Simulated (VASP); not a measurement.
Input of a VASP 6.6.1 run:

Contents of INCAR:

```
PREC = Accurate
ENCUT = 520
EDIFF = 1E-6
ISMEAR = 0
SIGMA = 0.05
LREAL = Auto
LASPH = T
NELM = 100
ALGO = Normal
ISIF = 2
LWAVE = F
LCHARG = F
GGA = PS
NELECT = 184.0
NBANDS = 108
```

File KPOINTS:

```
Automatic mesh
0
Gamma
  2 2 2
```

The input POSCAR:

```
Cs11I12
1.0
   -4.5033237172      4.5033237172      9.0066474345
   -9.0066474345     -4.5033237172      4.5033237172
    4.5033237172     -4.5033237172      9.0066474345
Cs I
11 12
Direct
    0.4956735603     -0.0045437551      0.4889738420
    0.7467266685      0.0066920942      0.7490228244
    0.0130792285     -0.0023145127      0.0053278426
    0.9275049228      0.6600042221      0.2476613542
    0.1683882759      0.6877830379      0.4926777175
    0.4168636770      0.6488963523      0.7534592144
    0.6510746138      0.6780318697      0.0046331890
    0.5736429348      0.3361708881      0.2474382412
    0.8418379190      0.3240503589      0.4974936604
    0.0833954408      0.3403452123      0.7580221220
    0.3046689703      0.2193528740      0.0859613975
    0.9272215395      0.3485778724      0.1273700906
    0.1987462978      0.3490074810      0.3998971344
    0.4593301999      0.3312318694      0.6198186995
    0.7140834641      0.3314998196      0.8738612294
    0.6564997364     -0.0155837490      0.1222522596
    0.8656261452      0.0027455277      0.3768400534
    0.1224249838      0.0030535965      0.6340339223
    0.3847366654      0.9843953663      0.8503498728
    0.2923439810      0.6614468602      0.1232274837
    0.5503325038      0.6591095495      0.3772162200
    0.7919400145      0.6674623431      0.6246480215
    0.0360806100      0.6714735286      0.8731470902
```

Potentials or basis: VASP PAW PBE potentials, release 64 (Cs_sv, I).

The run is started by

```sh
$ cat potpaw_PBE.64/Cs_sv/POTCAR potpaw_PBE.64/I/POTCAR > POTCAR
$ mpirun -np 1 vasp_std > vasp.out
```

(1) What does it give for the largest force?

Results:

(1) 0.307 eV/Å.

Caveat: the cell carries a net charge on a neutralising background, which shifts energy and pressure; the PAW data sets were made with another functional, which shifts forces and pressure a little.

The PBEsol single point behind this (23 atoms in its input) needed 27 min of wall time on one MPI rank of AMD EPYC 9R45 (Zen 5). The host was shared with other jobs.
